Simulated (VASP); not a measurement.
# WS2 (R3m) in VASP: settings compared

WS2 is run at these levels: r2SCAN+rVV10, PBE, LDA; tasks: single point.

Program: VASP 6.6.1. These are calculated values, not measurements. Logs are shortened: lines on timing, memory, paths and dates and some standing lists are left out, and cuts for length are marked.

### 1 The cell of the first run

The structure is trigonal, space group R3m (No. 160). The conventional cell has a = 3.172 Å, b = 3.172 Å, c = 18.712 Å, α = 90.00°, β = 90.00°, γ = 120.00°. Within 3.2 Å of W (site symmetry 3m) lie 6 S at 2.41 Å and 6 W at 3.17 Å. S (site symmetry 3m) has 3 W at 2.41 Å and 7 S at 3.12 to 3.17 Å within 3.2 Å. Within 3.2 Å of S (site symmetry 3m) lie 3 W at 2.41 Å and 7 S at 3.12 to 3.17 Å.

### 2 Single point, r2SCAN+rVV10

File POSCAR:

```
WS2
1.0
    1.5858866975      0.9156121117      6.2374697059
   -1.5858866975      0.9156121117      6.2374697059
    0.0000000000     -1.8312242234      6.2374697059
W S
1 2
Direct
   -0.0000115688     -0.0000115688     -0.0000115688
    0.4167981694      0.4167981694      0.4167981694
    0.2498800661      0.2498800661      0.2498800661
```

File INCAR.step1:

```
PREC     = Accurate       # precision mode
ENCUT    = 520            # plane-wave cutoff, eV
ISMEAR   = -1             # smearing method
SIGMA    = 0.02           # smearing width, eV
LREAL    = F              # projectors in reciprocal space
LASPH    = T              # aspherical terms in the spheres
NELM     = 100            # most SCF steps
NBANDS   = 20             # bands
GGA      = PE             # functional
ALGO     = Normal         # electronic algorithm
EDIFF    = 1E-4           # SCF threshold, eV
LWAVE    = T              # write WAVECAR
LCHARG   = F              # write CHGCAR
```

File INCAR.step2:

```
PREC     = Accurate       # precision mode
ENCUT    = 520            # plane-wave cutoff, eV
EDIFF    = 1E-6           # SCF threshold, eV
ISMEAR   = -1             # smearing method
SIGMA    = 0.02           # smearing width, eV
LREAL    = F              # projectors in reciprocal space
LASPH    = T              # aspherical terms in the spheres
NELM     = 100            # most SCF steps
ALGO     = Normal         # electronic algorithm
ISIF     = 2              # what is computed and relaxed
LWAVE    = F              # write WAVECAR
LCHARG   = F              # write CHGCAR
METAGGA  = R2SCAN         # meta-GGA
LMIXTAU  = T            
LUSE_VDW = T            
IVDW_NL  = 2            
BPARAM   = 11.95        
CPARAM   = 0.0093       
NBANDS   = 20             # bands
ISTART   = 1
```

File KPOINTS:

```
regular mesh
0
Gamma
  8 8 8
```

Potentials or basis: VASP PAW PBE potentials, release 64 (W_sv, S).

The run is started by

```console
$ cat potpaw_PBE.64/W_sv/POTCAR potpaw_PBE.64/S/POTCAR > POTCAR
$ cp INCAR.step1 INCAR
$ mpirun -np 1 vasp_std > vasp.out
$ cp INCAR.step2 INCAR
$ mpirun -np 1 vasp_std > vasp.out
```

OUTCAR:

```text
PREC = Accurate
   ENCUT = 520
   EDIFF = 1E-6
   ISMEAR = -1
   LREAL = F
   LASPH = T
   NELM = 100
   ISIF = 2
   METAGGA = R2SCAN
   IVDW_NL = 2
   BPARAM = 11.95
   ISTART = 1

 ion  position               nearest neighbor table
   1  1.000  1.000  1.000-   3 2.41   3 2.41   3 2.41   2 2.41   2 2.41   2 2.41
   2  0.417  0.417  0.417-   1 2.41   1 2.41   1 2.41
   3  0.250  0.250  0.250-   1 2.41   1 2.41   1 2.41

  LATTYP: Found a trigonal (rhomboedric) cell.
 ALAT       =     6.5007238434
 COS(alpha) =     0.8809715238

  Lattice vectors:

 A1 = (   1.5858866975,   0.9156121117,   6.2374697059)
 A2 = (  -1.5858866975,   0.9156121117,   6.2374697059)
 A3 = (   0.0000000000,  -1.8312242234,   6.2374697059)

Analysis of symmetry for initial positions (statically):
=====================================================================
 Subroutine PRICEL returns:
 Original cell was already a primitive cell.

 Routine SETGRP: Setting up the symmetry group for a
 trigonal (rhombohedral) supercell.

 Subroutine GETGRP returns: Found  6 space group operations
 (whereof  6 operations were pure point group operations)
 out of a pool of 12 trial point group operations.

The static configuration has the point symmetry C_3v.

Analysis of symmetry for dynamics (positions and initial velocities):
=====================================================================
 Subroutine PRICEL returns:
 Original cell was already a primitive cell.

 Routine SETGRP: Setting up the symmetry group for a
 trigonal (rhombohedral) supercell.

 Subroutine GETGRP returns: Found  6 space group operations
 (whereof  6 operations were pure point group operations)
 out of a pool of 12 trial point group operations.

The dynamic configuration has the point symmetry C_3v.

 Subroutine INISYM returns: Found  6 space group operations
 (whereof  6 operations are pure point group operations),
 and found     1 'primitive' translations

----------------------------------------------------------------------------------------

                                     Primitive cell

  volume of cell :      54.3430

  direct lattice vectors                    reciprocal lattice vectors
     1.585886698  0.915612112  6.237469706     0.315281035  0.182027591  0.053440473
    -1.585886698  0.915612112  6.237469706    -0.315281035  0.182027591  0.053440473
     0.000000000 -1.831224223  6.237469706     0.000000000 -0.364055181  0.053440473

  length of vectors
     6.500723843  6.500723843  6.500723843     0.367956600  0.367956600  0.367956600

  position of ions in fractional coordinates (direct lattice)
     0.999988431  0.999988431  0.999988431
     0.416798169  0.416798169  0.416798169
     0.249880066  0.249880066  0.249880066

  ion indices of the primitive-cell ions
   primitive index   ion index
                 1           1
                 2           2
                 3           3

----------------------------------------------------------------------------------------

 KPOINTS: regular mesh

Automatic generation of k-mesh.
 Grid dimensions read from file:
 generate k-points for:    8    8    8

 Generating k-lattice:

  Cartesian coordinates                     Fractional coordinates (reciprocal lattice)
     0.039410129  0.022753449  0.006680059     0.125000000  0.000000000  0.000000000
    -0.039410129  0.022753449  0.006680059     0.000000000  0.125000000  0.000000000
     0.000000000 -0.045506898  0.006680059     0.000000000  0.000000000  0.125000000

  Length of vectors
     0.045994575  0.045994575  0.045994575

  Shift w.r.t. Gamma in fractional coordinates (k-lattice)
     0.000000000  0.000000000  0.000000000

 Subroutine IBZKPT returns following result:
 ===========================================

 Found     65 irreducible k-points:

 Following reciprocal coordinates:
            Coordinates               Weight
  0.000000  0.000000  0.000000      1.000000
  0.125000  0.000000  0.000000      6.000000
  0.250000  0.000000  0.000000      6.000000
  0.375000  0.000000 -0.000000      6.000000
  0.500000  0.000000  0.000000      3.000000
  0.125000  0.125000  0.000000      6.000000
[... 16 lines left out ...]
  0.250000  0.125000  0.125000      6.000000
  0.375000  0.125000  0.125000      6.000000
 [... further k-points ...]
   k-points           NKPTS =     65   k-points in BZ     NKDIM =     65   number of bands    NBANDS=     20
   number of dos      NEDOS =    301   number of ions     NIONS =      3
   total plane-waves  NPLWV = 110592
   dimension x,y,z NGX =    48 NGY =   48 NGZ =   48
   dimension x,y,z NGXF=    96 NGYF=   96 NGZF=   96
   ions per type =               1   2
   NGX,Y,Z   is equivalent  to a cutoff of  12.28, 12.28, 12.28 a.u.
   NGXF,Y,Z  is equivalent  to a cutoff of  24.55, 24.55, 24.55 a.u.
 SYSTEM =  unknown system
   PREC   = accura    normal or accurate (medium, high low for compatibility)
   ISTART =      1    job   : 0-new  1-cont  2-samecut
   ICHARG =      0    charge: 1-file 2-atom 10-const
   ISPIN  =      1    spin polarized calculation?
   LNONCOLLINEAR =      F non collinear calculations
   LSORBIT =      F    spin-orbit coupling
   LASPH  =      T    aspherical Exc in radial PAW
   ENCUT  =  520.0 eV  38.22 Ry    6.18 a.u.  12.09 12.09 12.09*2*pi/ulx,y,z
   NELM   =    100;   NELMIN=  2; NELMDL=  0     # of ELM steps
   EDIFF  = 0.1E-05   stopping-criterion for ELM
   LREAL  =      F    real-space projection
   EDIFFG = 0.1E-04   stopping-criterion for IOM
   NSW    =      0    number of steps for IOM
   IBRION =     -1    ionic relax: 0-MD 1-quasi-New 2-CG
   NFREE  =      0    steps in history (QN), initial steepest desc. (CG)
   ISIF   =      2    stress and relaxation
   ISYM   =      2    0-nonsym 1-usesym 2-fastsym
   POTIM  = 0.5000    time-step for ionic-motion
   TEBEG  =    0.0;   TEEND  =   0.0 temperature during run
   PSTRESS=    0.0 pullay stress
   NELECT =      26.0000    total number of electrons
   NUPDOWN=      -1.0000    fix difference up-down
   EMIN   =  10.00;   EMAX   =-10.00  energy-range for DOS
   EFERMI =   0.00;   METHOD = LEGACY
   ISMEAR =    -1;   SIGMA  =   0.02  broadening in eV -4-tet -1-fermi 0-gaus
   EFERMI_NEDOS =   21; number of points for ismear=-14 and -15
   IALGO  =     38    algorithm
   IMIX   =      4    mixing-type and parameters
     AMIX     =   0.40;   BMIX     =  1.00
     AMIX_MAG =   1.60;   BMIX_MAG =  1.00
  volume/ion in A,a.u.               =      18.11       122.24
  Fermi-wavevector in a.u.,A,eV,Ry     =   1.280417  2.419638 22.306318  1.639468
  Thomas-Fermi vector in A             =   2.412846
   LORBIT       =      0    0 simple, 1 ext, 2 COOP (PROOUT), +10 PAW based schemes
   METAGGA = R2SCAN    functional components
   LHFCALC =     F    Hartree Fock is set to
   AEXX    =    0.0000 exact exchange contribution
   IVDW_NL    =     2    kernel type
   BPARAM     =11.9500
   IVDW    =     0    specifies the selected vdW correction
   LEPSILON=     F    determine dielectric tensor
   LRPA    =     F    only Hartree local field effects (RPA)
 non-spin polarized calculation
  energy-cutoff  :      520.00
  volume of cell :       54.34
 maximum number of plane-waves:      1476
   NGX = 25   NGY = 25   NGZ = 25

 number of electron      26.0000002 magnetization

 Free energy of the ion-electron system (eV)
  ---------------------------------------------------
  ext. energy  EPLUGINS =         0.00000000
  ---------------------------------------------------
  free energy    TOTEN  =       -69.59171103 eV

  energy without entropy =      -69.59171103  energy(sigma->0) =      -69.59171103

 E-fermi :   7.6459     XC(G=0): -11.5789

 val. band max:        7.0912392671   @ k =   0.5000   0.5000   0.5000
 cond. band min:       8.4165177516   @ k =  -0.2500   0.1250   0.0000
 fundamental gap:      1.3252784845
 Fermi energy:         7.6459119367

 k-point     1 :       0.0000    0.0000    0.0000
  band No.  band energies     occupation
      1     -69.5260      2.00000
      2     -33.1257      2.00000
      3     -32.9575      2.00000
      4     -32.9575      2.00000
      5      -9.2323      2.00000
      6      -7.2078      2.00000
[... 12 lines left out ...]
     19      15.5780      0.00000
     20      15.8775      0.00000

 k-point     2 :       0.1250    0.0000    0.0000
  band No.  band energies     occupation
      1     -69.5230      2.00000
      2     -33.1155      2.00000
      3     -33.0130      2.00000
      4     -32.9704      2.00000
      5      -8.9616      2.00000
      6      -7.1297      2.00000
[... 12 lines left out ...]
     19      15.9556      0.00000
     20      16.4895      0.00000

 k-point     3 :       0.2500    0.0000    0.0000
  band No.  band energies     occupation
      1     -69.5159      2.00000
      2     -33.1447      2.00000
      3     -33.0907      2.00000
      4     -33.0012      2.00000
      5      -8.2416      2.00000
      6      -6.9236      2.00000
[... 12 lines left out ...]
     19      15.7319      0.00000
     20      16.2050      0.00000

 k-point     4 :       0.3750    0.0000   -0.0000
  band No.  band energies     occupation
      1     -69.5088      2.00000
      2     -33.2737      2.00000
      3     -33.0658      2.00000
      4     -33.0318      2.00000
      5      -7.3740      2.00000
      6      -6.6871      2.00000
[... 429 lines left out ...]
 k-point    23 :       0.2500    0.1250    0.1250
  band No.  band energies     occupation
      1     -69.5230      2.00000
      2     -33.1155      2.00000
      3     -33.0130      2.00000
      4     -32.9703      2.00000
      5      -8.9220      2.00000
      6      -7.2075      2.00000
[... 12 lines left out ...]
     19      16.0597      0.00000
     20      16.5511      0.00000

 k-point    24 :       0.3750    0.1250    0.1250
  band No.  band energies     occupation
      1     -69.5159      2.00000
      2     -33.1447      2.00000
      3     -33.0907      2.00000
      4     -33.0012      2.00000
      5      -8.1933      2.00000
      6      -7.0006      2.00000
[... 12 lines left out ...]
     19      15.8947      0.00000
     20      16.1326      0.00000

 [... further k-points ...]

------------------------ aborting loop because EDIFF is reached ----------------------------------------

  FORCE on cell =-STRESS in cart. coord.  units (eV):
  Direction    XX          YY          ZZ          XY          YZ          ZX
  --------------------------------------------------------------------------------------
  -------------------------------------------------------------------------------------
  Total        0.1561101      0.1561101      0.1038429      0.0000000      0.0000000     -0.0000000
  in kB        4.6025479      4.6025479      3.0615680      0.0000000      0.0000000     -0.0000000
  external PRESSURE =       4.0888879 kB  Pullay stress =       0.0000000 kB

 VOLUME and BASIS-vectors are now :
 -----------------------------------------------------------------------------
  energy-cutoff  :      520.00
  volume of cell :       54.34
      direct lattice vectors                 reciprocal lattice vectors
     1.585886698  0.915612112  6.237469706     0.315281035  0.182027591  0.053440473
    -1.585886698  0.915612112  6.237469706    -0.315281035  0.182027591  0.053440473
     0.000000000 -1.831224223  6.237469706     0.000000000 -0.364055181  0.053440473

 POSITION                                       TOTAL-FORCE (eV/Angst)
 -----------------------------------------------------------------------------------
      0.00000      0.00000     18.71219         0.000000     -0.000000     -0.000583
      0.00000      0.00000      7.79930         0.000000      0.000000      0.040923
      0.00000      0.00000      4.67586         0.000000      0.000000     -0.040340
 -----------------------------------------------------------------------------------
    total drift:                               -0.000000     -0.000000     -0.000110

  FREE ENERGIE OF THE ION-ELECTRON SYSTEM (eV)
  ---------------------------------------------------
  free  energy   TOTEN  =       -69.5917110318 eV

  energy  without entropy=      -69.5917110318  energy(sigma->0) =      -69.59171103
```

It took 27 min on 1 thread of Intel Xeon 8259CL, shared host; peak memory 0.78 GiB.

Results:

- Free energy: -69.5917 eV
- Pressure: 0.4 GPa
- Largest force: 0.041 eV/Å
- Band gap on the k mesh: 1.33 eV (least direct gap 2.40 eV)

Forces on the atoms (eV/Å):
```
W    0.000  0.000 -0.001
S    0.000  0.000  0.041
S    0.000  0.000 -0.040
```

Levels at points of the mesh, in eV from the valence-band top:
| k point | band 11 | band 12 | band 13 | band 14 | band 15 | band 16 |
| --- | --- | --- | --- | --- | --- | --- |
| (0.00, 0.00, 0.00) | -2.45 | -1.73 | -1.19 | 2.37 | 2.37 | 2.63 |
| (0.50, 0.00, 0.00) | -2.72 | -2.01 | -1.77 | 2.39 | 2.72 | 3.90 |
| (0.50, 0.50, 0.00) | -3.28 | -2.18 | -1.62 | 2.35 | 2.86 | 3.47 |
| (0.50, 0.50, 0.50) | -2.42 | -2.42 | 0.00 | 2.44 | 2.44 | 2.51 |

Caveat: the PAW data sets were made with another functional, which shifts forces and pressure a little; spin-orbit coupling is left out, which moves the levels of the heavy elements. A k mesh can miss the band edges.

### 3 Single point, PBE

File INCAR:

```
PREC = Accurate
ENCUT = 520
EDIFF = 1E-7
ISMEAR = -1
SIGMA = 0.02
LREAL = F
LASPH = T
NELM = 60
ALGO = Normal
ISIF = 2
LWAVE = F
LCHARG = F
GGA = PE
NBANDS = 20
```

File KPOINTS:

```
regular mesh
0
Gamma
  10 10 10
```

POSCAR is that of step 2.

Potentials or basis: VASP PAW PBE potentials, release 64 (W_sv, S).

The run is started by

```console
$ cat potpaw_PBE.64/W_sv/POTCAR potpaw_PBE.64/S/POTCAR > POTCAR
$ mpirun -np 1 vasp_std > vasp.out
```

Wall time 11 min (1 thread of Intel Xeon 8259CL, shared host); peak memory 0.39 GiB.

The run converged. Its results:

```
Free energy            : -23.6326 eV
Pressure               : 3.2 GPa
Largest force          : 0.197 eV/Å
Band gap on the k mesh : 1.14 eV (least direct gap 2.19 eV)
```

Forces on the atoms (eV/Å):
```
W    0.000  0.000  0.002
S    0.000  0.000  0.196
S    0.000  0.000 -0.197
```

Stress tensor (GPa, compression positive):
```
2.78 0.00 0.00
0.00 2.78 0.00
0.00 0.00 4.13
```

Levels at points of the mesh, in eV from the valence-band top:
| k point | band 11 | band 12 | band 13 | band 14 | band 15 | band 16 |
| --- | --- | --- | --- | --- | --- | --- |
| (0.00, 0.00, 0.00) | -2.30 | -1.59 | -1.13 | 2.22 | 2.22 | 2.50 |
| (0.50, 0.00, 0.00) | -2.56 | -1.85 | -1.67 | 2.28 | 2.61 | 3.63 |
| (0.50, 0.50, 0.00) | -3.09 | -2.01 | -1.52 | 2.24 | 2.74 | 3.23 |
| (0.50, 0.50, 0.50) | -2.27 | -2.27 | 0.00 | 2.30 | 2.30 | 2.38 |

Caveat: the cell stands under pressure; spin-orbit coupling is left out, which moves the levels of the heavy elements.

### 4 Single point, LDA

File INCAR:

```
SYSTEM = WS2
  PREC = Accurate
  ENCUT = 520
  EDIFF = 1E-6
  ISMEAR = 0
  SIGMA = 0.01
  LREAL = .False.
  LASPH = .True.
  NELM = 80
  ALGO = Normal
  ISIF = 2
  LWAVE = .False.
  LCHARG = .False.
  GGA = CA
  NBANDS = 20
```

File KPOINTS:

```
regular mesh
0
Gamma
  10 10 10
  0 0 0
```

POSCAR is that of step 3.

Potentials or basis: VASP PAW LDA potentials, release 64 (W_sv, S).

The run is started by

```console
$ cat potpaw_LDA.64/W_sv/POTCAR potpaw_LDA.64/S/POTCAR > POTCAR
$ mpirun -np 1 vasp_std > vasp.out
```

Wall time 9.2 min (1 thread of Intel Xeon 8259CL, shared host); peak memory 0.33 GiB.

The run converged. Its results:

```
Free energy            : -26.2332 eV
Pressure               : -4.4 GPa
Largest force          : 0.251 eV/Å
Band gap on the k mesh : 1.06 eV (least direct gap 2.18 eV)
```

Forces on the atoms (eV/Å):
```
W    0.000  0.000  0.001
S    0.000  0.000 -0.251
S    0.000  0.000  0.250
```

Stress tensor (GPa, compression positive):
```
-4.83  0.00  0.00
 0.00 -4.83  0.00
 0.00  0.00 -3.41
```

Levels at points of the mesh, in eV from the valence-band top:
| k point | band 9 | band 10 | band 11 | band 12 | band 13 | band 14 | band 15 | band 16 | band 17 | band 18 |
| --- | --- | --- | --- | --- | --- | --- | --- | --- | --- | --- |
| (0.00, 0.00, 0.00) | -3.53 | -2.30 | -2.30 | -1.54 | -1.20 | 2.20 | 2.20 | 2.50 | 2.50 | 4.58 |
| (0.50, 0.00, 0.00) | -5.24 | -4.13 | -2.51 | -1.80 | -1.66 | 2.21 | 2.53 | 3.55 | 3.88 | 4.34 |
| (0.50, 0.50, 0.00) | -4.95 | -4.06 | -3.07 | -1.97 | -1.50 | 2.17 | 2.67 | 3.13 | 4.32 | 4.88 |
| (0.50, 0.50, 0.50) | -3.55 | -3.55 | -2.27 | -2.27 | 0.00 | 2.28 | 2.28 | 2.38 | 2.38 | 4.84 |

Caveat: the cell stands under tension; spin-orbit coupling is left out, which moves the levels of the heavy elements. A k mesh can miss the band edges.

### 5 The runs side by side

```tsv
level	potentials or basis	k mesh	smearing	gap on the mesh (eV)	pressure (GPa)	largest force (eV/Å)
r2SCAN+rVV10	VASP PAW PBE potentials, release 64 (W_sv, S)	8 × 8 × 8	fermi-dirac 0.02 eV	1.33	0.4	0.04
PBE	VASP PAW PBE potentials, release 64 (W_sv, S)	10 × 10 × 10	fermi-dirac 0.02 eV	1.14	3.2	0.20
LDA	VASP PAW LDA potentials, release 64 (W_sv, S)	10 × 10 × 10	gaussian 0.01 eV	1.06	-4.4	0.25
```

Alike in all rows: task single point; no spin polarisation; cell as given; cutoff (eV) 520.

Caveats: spin-orbit coupling is left out, which moves the levels of the heavy elements; the PAW data sets were made with another functional, which shifts forces and pressure a little (at least some runs); the cell stands under pressure (at least some runs); the cell stands under tension (at least some runs).

Total energies depend on the potentials used, so only differences within one code and one set of settings carry meaning.
